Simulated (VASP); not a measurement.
# BeTe (P1) in VASP: further runs

The runs below take BeTe through single point, with r2SCAN.

Everything below comes from runs of VASP 6.6.1. Logs are shortened: lines on timing, memory, paths and dates and some standing lists are left out, and cuts for length are marked.

## 1. The cell of the first run

The typed cell holds 16 atoms: a = 7.592 Å, b = 7.592 Å, c = 7.592 Å, α = 60.00°, β = 60.00°, γ = 60.00°.

## 2. Single point, r2SCAN

File POSCAR:

```
BeTe
1.0
    0.0000000000      5.3684330000      5.3684330000
    5.3684330000      0.0000000000      5.3684330000
    5.3684330000      5.3684330000      0.0000000000
Be Te
8 8
Direct
    0.0240704317     -0.0069999011      0.0157579502
   -0.0189293598      0.0081034820      0.4732738585
   -0.0585549824      0.4897130131      0.0401175725
   -0.0040757703      0.4899758458      0.4940848661
    0.5505193042      0.0040909517     -0.0249216112
    0.4481821790      0.0121597867      0.5200668426
    0.4872455333      0.5163920272      0.0261927456
    0.5683167695      0.5083247756      0.4623852994
    0.2543166693      0.2514625776      0.2478371249
    0.2553546817      0.2402394703      0.7528154864
    0.2506641137      0.7473664103      0.2527855894
    0.2494349841      0.7468864751      0.7432502185
    0.7458853449      0.2434366788      0.2581875382
    0.7427519352      0.2599024706      0.7507127313
    0.7613015753      0.7499906397      0.2365104491
    0.7497717677      0.7445959557      0.7555328529
```

File INCAR.step1:

```
  PREC = Accurate
  ENCUT = 520
  ISMEAR = -1
  SIGMA = 0.146
  LREAL = Auto
  LASPH = True
  NELM = 80
  NBANDS = 46
  GGA = PE
  ALGO = Normal
  EDIFF = 1E-4
  LWAVE = True
  LCHARG = False
```

File INCAR.step2:

```
  PREC = Accurate
  ENCUT = 520
  EDIFF = 1E-6
  ISMEAR = -1
  SIGMA = 0.146
  LREAL = Auto
  LASPH = True
  NELM = 80
  ALGO = Normal
  ISIF = 2
  LWAVE = False
  LCHARG = False
  METAGGA = R2SCAN
  LMIXTAU = True
  NBANDS = 46
  ISTART = 1
```

File KPOINTS:

```
regular mesh
0
Gamma
  2 2 2
```

Potentials or basis: VASP PAW PBE potentials, release 64 (Be, Te).

Command:

```bash
$ cat potpaw_PBE.64/Be/POTCAR potpaw_PBE.64/Te/POTCAR > POTCAR
$ cp INCAR.step1 INCAR
$ mpirun -np 1 vasp_std > vasp.out
$ cp INCAR.step2 INCAR
$ mpirun -np 1 vasp_std > vasp.out
```

OUTCAR:

```text
PREC = Accurate
   ENCUT = 520
   EDIFF = 1E-6
   ISMEAR = -1
   LREAL = Auto
   LASPH = True
   NELM = 80
   ISIF = 2
   METAGGA = R2SCAN
   ISTART = 1

 ion  position               nearest neighbor table
   1  0.024  0.993  0.016-  11 2.49  10 2.58  13 2.66  15 2.73  12 2.80  14 2.93
   2  0.981  0.008  0.473-  13 2.42  11 2.60  16 2.67   9 2.79  14 2.85  12 2.89
   3  0.941  0.490  0.040-  13 2.38  15 2.49  16 2.58   9 2.83  10 2.91
   4  0.996  0.490  0.494-  14 2.60   9 2.61  15 2.65  11 2.75  16 2.77  10 2.78
   5  0.551  0.004  0.975-  14 2.42  15 2.55  16 2.59  10 2.80   9 2.81  11 2.99
   6  0.448  0.012  0.520-  10 2.49  12 2.50   9 2.52  13 2.85  16 2.89  15 2.95
   7  0.487  0.516  0.026-  11 2.46  13 2.64  16 2.64   9 2.68  12 2.81  14 2.86
   8  0.568  0.508  0.462-  15 2.34  14 2.52  13 2.57  12 2.83  11 2.87
   9  0.254  0.251  0.248-   6 2.52   4 2.61   7 2.68   2 2.79   5 2.81   3 2.83
  10  0.255  0.240  0.753-   6 2.49   1 2.58   4 2.78   5 2.80   3 2.91
  11  0.251  0.747  0.253-   7 2.46   1 2.49   2 2.60   4 2.75   8 2.87   5 2.99
  12  0.249  0.747  0.743-   6 2.50   1 2.80   7 2.81   8 2.83   2 2.89
  13  0.746  0.243  0.258-   3 2.38   2 2.42   8 2.57   7 2.64   1 2.66   6 2.85
  14  0.743  0.260  0.751-   5 2.42   8 2.52   4 2.60   2 2.85   7 2.86   1 2.93
  15  0.761  0.750  0.237-   8 2.34   3 2.49   5 2.55   4 2.65   1 2.73   6 2.95
  16  0.750  0.745  0.756-   3 2.58   5 2.59   7 2.64   2 2.67   4 2.77   6 2.89

  LATTYP: Found a face centered cubic cell.
 ALAT       =    10.7368660000

  Lattice vectors:

 A1 = (   0.0000000000,   5.3684330000,   5.3684330000)
 A2 = (   5.3684330000,   0.0000000000,   5.3684330000)
 A3 = (   5.3684330000,   5.3684330000,   0.0000000000)

Analysis of symmetry for initial positions (statically):
=====================================================================
 Subroutine PRICEL returns:
 Original cell was already a primitive cell.

 Routine SETGRP: Setting up the symmetry group for a
 face centered cubic supercell.

 Subroutine GETGRP returns: Found  1 space group operations
 (whereof  1 operations were pure point group operations)
 out of a pool of 48 trial point group operations.

The static configuration has the point symmetry C_1 .

Analysis of symmetry for dynamics (positions and initial velocities):
=====================================================================
 Subroutine PRICEL returns:
 Original cell was already a primitive cell.

 Routine SETGRP: Setting up the symmetry group for a
 face centered cubic supercell.

 Subroutine GETGRP returns: Found  1 space group operations
 (whereof  1 operations were pure point group operations)
 out of a pool of 48 trial point group operations.

The dynamic configuration has the point symmetry C_1 .

 Subroutine INISYM returns: Found  1 space group operations
 (whereof  1 operations are pure point group operations),
 and found     1 'primitive' translations

----------------------------------------------------------------------------------------

                                     Primitive cell

  volume of cell :     309.4373

  direct lattice vectors                    reciprocal lattice vectors
     0.000000000  5.368433000  5.368433000    -0.093137048  0.093137048  0.093137048
     5.368433000  0.000000000  5.368433000     0.093137048 -0.093137048  0.093137048
     5.368433000  5.368433000  0.000000000     0.093137048  0.093137048 -0.093137048

  length of vectors
     7.592110757  7.592110757  7.592110757     0.161318099  0.161318099  0.161318099

  position of ions in fractional coordinates (direct lattice)
     0.024070432  0.993000099  0.015757950
     0.981070640  0.008103482  0.473273859
     0.941445018  0.489713013  0.040117573
     0.995924230  0.489975846  0.494084866
     0.550519304  0.004090952  0.975078389
     0.448182179  0.012159787  0.520066843
[... 8 lines left out ...]
     0.761301575  0.749990640  0.236510449
     0.749771768  0.744595956  0.755532853

  ion indices of the primitive-cell ions
   primitive index   ion index
                 1           1
                 2           2
                 3           3
                 4           4
                 5           5
                 6           6
[... 8 lines left out ...]
                15          15
                16          16

----------------------------------------------------------------------------------------

 KPOINTS: regular mesh

Automatic generation of k-mesh.
 Grid dimensions read from file:
 generate k-points for:    2    2    2

 Generating k-lattice:

  Cartesian coordinates                     Fractional coordinates (reciprocal lattice)
    -0.046568524  0.046568524  0.046568524     0.500000000  0.000000000  0.000000000
     0.046568524 -0.046568524  0.046568524     0.000000000  0.500000000  0.000000000
     0.046568524  0.046568524 -0.046568524     0.000000000  0.000000000  0.500000000

  Length of vectors
     0.080659049  0.080659049  0.080659049

  Shift w.r.t. Gamma in fractional coordinates (k-lattice)
     0.000000000  0.000000000  0.000000000

 Subroutine IBZKPT returns following result:
 ===========================================

 Found      8 irreducible k-points:

 Following reciprocal coordinates:
            Coordinates               Weight
  0.000000  0.000000  0.000000      1.000000
  0.500000  0.000000  0.000000      1.000000
  0.000000  0.500000  0.000000      1.000000
  0.000000  0.000000  0.500000      1.000000
  0.500000  0.500000  0.500000      1.000000
  0.500000  0.500000  0.000000      1.000000
  0.000000  0.500000  0.500000      1.000000
  0.500000  0.000000  0.500000      1.000000
   k-points           NKPTS =      8   k-points in BZ     NKDIM =      8   number of bands    NBANDS=     46
   number of dos      NEDOS =    301   number of ions     NIONS =     16
   total plane-waves  NPLWV = 175616
   dimension x,y,z NGX =    56 NGY =   56 NGZ =   56
   dimension x,y,z NGXF=   112 NGYF=  112 NGZF=  112
   ions per type =               8   8
   NGX,Y,Z   is equivalent  to a cutoff of  12.26, 12.26, 12.26 a.u.
   NGXF,Y,Z  is equivalent  to a cutoff of  24.52, 24.52, 24.52 a.u.
 SYSTEM =  unknown system
   PREC   = accura    normal or accurate (medium, high low for compatibility)
   ISTART =      1    job   : 0-new  1-cont  2-samecut
   ICHARG =      0    charge: 1-file 2-atom 10-const
   ISPIN  =      1    spin polarized calculation?
   LNONCOLLINEAR =      F non collinear calculations
   LSORBIT =      F    spin-orbit coupling
   LASPH  =      T    aspherical Exc in radial PAW
   ENCUT  =  520.0 eV  38.22 Ry    6.18 a.u.  14.12 14.12 14.12*2*pi/ulx,y,z
   NELM   =     80;   NELMIN=  2; NELMDL=  0     # of ELM steps
   EDIFF  = 0.1E-05   stopping-criterion for ELM
   LREAL  =      T    real-space projection
   EDIFFG = 0.1E-04   stopping-criterion for IOM
   NSW    =      0    number of steps for IOM
   IBRION =     -1    ionic relax: 0-MD 1-quasi-New 2-CG
   NFREE  =      0    steps in history (QN), initial steepest desc. (CG)
   ISIF   =      2    stress and relaxation
   ISYM   =      2    0-nonsym 1-usesym 2-fastsym
   POTIM  = 0.5000    time-step for ionic-motion
   TEBEG  =    0.0;   TEEND  =   0.0 temperature during run
   PSTRESS=    0.0 pullay stress
   NELECT =      64.0000    total number of electrons
   NUPDOWN=      -1.0000    fix difference up-down
   EMIN   =  10.00;   EMAX   =-10.00  energy-range for DOS
   EFERMI =   0.00;   METHOD = LEGACY
   ISMEAR =    -1;   SIGMA  =   0.15  broadening in eV -4-tet -1-fermi 0-gaus
   EFERMI_NEDOS =   21; number of points for ismear=-14 and -15
   IALGO  =     38    algorithm
   IMIX   =      4    mixing-type and parameters
     AMIX     =   0.40;   BMIX     =  1.00
     AMIX_MAG =   1.60;   BMIX_MAG =  1.00
  volume/ion in A,a.u.               =      19.34       130.51
  Fermi-wavevector in a.u.,A,eV,Ry     =   0.968153  1.829544 12.753013  0.937320
  Thomas-Fermi vector in A             =   2.098098
   LORBIT       =      0    0 simple, 1 ext, 2 COOP (PROOUT), +10 PAW based schemes
   METAGGA = R2SCAN    functional components
   LHFCALC =     F    Hartree Fock is set to
   AEXX    =    0.0000 exact exchange contribution
   IVDW    =     0    specifies the selected vdW correction
   LEPSILON=     F    determine dielectric tensor
   LRPA    =     F    only Hartree local field effects (RPA)
 non-spin polarized calculation
  energy-cutoff  :      520.00
  volume of cell :      309.44
 maximum number of plane-waves:      8363
   NGX = 29   NGY = 29   NGZ = 29

 number of electron      64.0000000 magnetization

 Free energy of the ion-electron system (eV)
  ---------------------------------------------------
  ext. energy  EPLUGINS =         0.00000000
  ---------------------------------------------------
  free energy    TOTEN  =      -234.42368811 eV

  energy without entropy =     -234.15035369  energy(sigma->0) =     -234.28702090

 E-fermi :   7.2407     XC(G=0): -10.3638

 val. band max:        7.1864732910   @ k =   0.0000   0.0000   0.0000
 cond. band min:       7.3353265460   @ k =   0.0000   0.0000   0.0000
 fundamental gap:      0.1488532550
 Fermi energy:         7.2406998302

 k-point     1 :       0.0000    0.0000    0.0000
  band No.  band energies     occupation
      1      -6.8585      2.00000
      2      -4.9797      2.00000
      3      -4.8329      2.00000
      4      -4.7704      2.00000
      5      -4.6597      2.00000
      6      -3.8843      2.00000
[... 36 lines left out ...]
     43      10.1442      0.00000
     44      10.2782      0.00000

 k-point     2 :       0.5000    0.0000    0.0000
  band No.  band energies     occupation
      1      -6.3057      2.00000
      2      -5.7958      2.00000
      3      -4.9006      2.00000
      4      -4.5955      2.00000
      5      -4.4142      2.00000
      6      -4.3665      2.00000
[... 274 lines left out ...]
 k-point     8 :       0.5000    0.0000    0.5000
  band No.  band energies     occupation
      1      -5.9832      2.00000
      2      -5.7173      2.00000
      3      -5.1081      2.00000
      4      -4.9334      2.00000
      5      -4.8641      2.00000
      6      -4.6675      2.00000
[... 36 lines left out ...]
     43      11.0895      0.00000
     44      11.1261      0.00000
 [bands above 44 left out]

------------------------ aborting loop because EDIFF is reached ----------------------------------------

  FORCE on cell =-STRESS in cart. coord.  units (eV):
  Direction    XX          YY          ZZ          XY          YZ          ZX
  --------------------------------------------------------------------------------------
  -------------------------------------------------------------------------------------
  Total        5.8539737      5.8215613      9.6560818      0.9055749      0.9276180     -0.2272945
  in kB       30.3101957     30.1423734     49.9964206      4.6888071      4.8029396     -1.1768658
  external PRESSURE =      36.8163299 kB  Pullay stress =       0.0000000 kB

 VOLUME and BASIS-vectors are now :
 -----------------------------------------------------------------------------
  energy-cutoff  :      520.00
  volume of cell :      309.44
      direct lattice vectors                 reciprocal lattice vectors
     0.000000000  5.368433000  5.368433000    -0.093137048  0.093137048  0.093137048
     5.368433000  0.000000000  5.368433000     0.093137048 -0.093137048  0.093137048
     5.368433000  5.368433000  0.000000000     0.093137048  0.093137048 -0.093137048

 POSITION                                       TOTAL-FORCE (eV/Angst)
 -----------------------------------------------------------------------------------
      5.41545      0.21382      5.46007        -0.453984      0.034964      0.572049
      2.58424      7.80755      5.31032         0.117752      0.878573     -0.010763
      2.84436      5.26945      7.68308        -0.205513     -0.199912      0.743961
      5.28286      7.99901      7.97696        -0.020692      0.475485      0.395724
      5.25661      8.19007      2.97739        -0.027758     -0.437335     -0.304959
      2.85722      5.19798      2.47131         0.327371     -0.118989     -0.510964
[... 8 lines left out ...]
      5.29596      5.35669      8.11327        -0.026781     -0.050545      0.448463
      8.05334      8.08113      8.02241         0.025172      0.164304     -0.118403
 -----------------------------------------------------------------------------------
    total drift:                               -0.001783      0.005460     -0.009324

  FREE ENERGIE OF THE ION-ELECTRON SYSTEM (eV)
  ---------------------------------------------------
  free  energy   TOTEN  =      -234.4236881100 eV

  energy  without entropy=     -234.1503536931  energy(sigma->0) =     -234.28702090
```

It took 18 min on 1 thread of Intel Xeon Platinum 8259CL at 2.50GHz (Skylake/Cascade Lake), shared host; peak memory 0.49 GiB.

What came out:

```yaml
Free_energy: -234.4237 eV
Pressure: 3.7 GPa
Largest_force: 1.019 eV/Å
Band_gap_on_the_k_mesh: zero (band 32 reaches 7.14 eV, above the bottom of band 33 at 7.12 eV)
```

Forces in eV/Å, atoms in the order of the input:
```
Be  -0.454  0.035  0.572
Be   0.118  0.879 -0.011
Be  -0.206 -0.200  0.744
Be  -0.021  0.475  0.396
Be  -0.028 -0.437 -0.305
Be   0.327 -0.119 -0.511
Be  -0.417 -0.627 -0.139
Be   0.546  0.153 -0.847
Te   0.104 -0.008 -0.108
Te  -0.010  0.038 -0.543
Te   0.204  0.030 -0.261
Te   0.065 -0.016  0.470
Te  -0.108 -0.150 -0.279
Te  -0.119 -0.167  0.492
Te  -0.027 -0.051  0.448
Te   0.025  0.164 -0.118
```

Levels at points of the mesh, in eV from the Fermi level:
| k point | band 29 | band 30 | band 31 | band 32 | band 33 | band 34 | band 35 | band 36 |
| --- | --- | --- | --- | --- | --- | --- | --- | --- |
| (0.00, 0.00, 0.00) | -0.53 | -0.50 | -0.44 | -0.37 | -0.12 | -0.05 | 0.09 | 2.13 |
| (0.50, 0.00, 0.00) | -1.06 | -0.53 | -0.36 | -0.15 | 0.80 | 0.86 | 0.95 | 1.07 |
| (0.00, 0.50, 0.00) | -0.56 | -0.49 | -0.42 | -0.34 | 0.83 | 0.90 | 0.97 | 1.00 |
| (0.00, 0.00, 0.50) | -0.84 | -0.60 | -0.39 | -0.10 | 0.73 | 0.84 | 0.95 | 1.02 |
| (0.50, 0.50, 0.50) | -0.71 | -0.53 | -0.44 | -0.16 | 0.79 | 0.84 | 1.00 | 1.06 |
| (0.50, 0.50, 0.00) | -1.02 | -0.77 | -0.64 | -0.54 | 0.99 | 1.33 | 2.11 | 2.20 |
| (0.00, 0.50, 0.50) | -1.17 | -0.75 | -0.66 | -0.45 | 1.09 | 1.37 | 2.01 | 2.21 |
| (0.50, 0.00, 0.50) | -1.09 | -0.75 | -0.65 | -0.55 | 1.09 | 1.23 | 1.92 | 2.36 |

Caveat: the k points lie up to 0.51 Å⁻¹ apart; the PAW data sets were made with another functional, which shifts forces and pressure a little; spin-orbit coupling is left out, which moves the levels of the heavy elements.

[end of part 1 of 2]
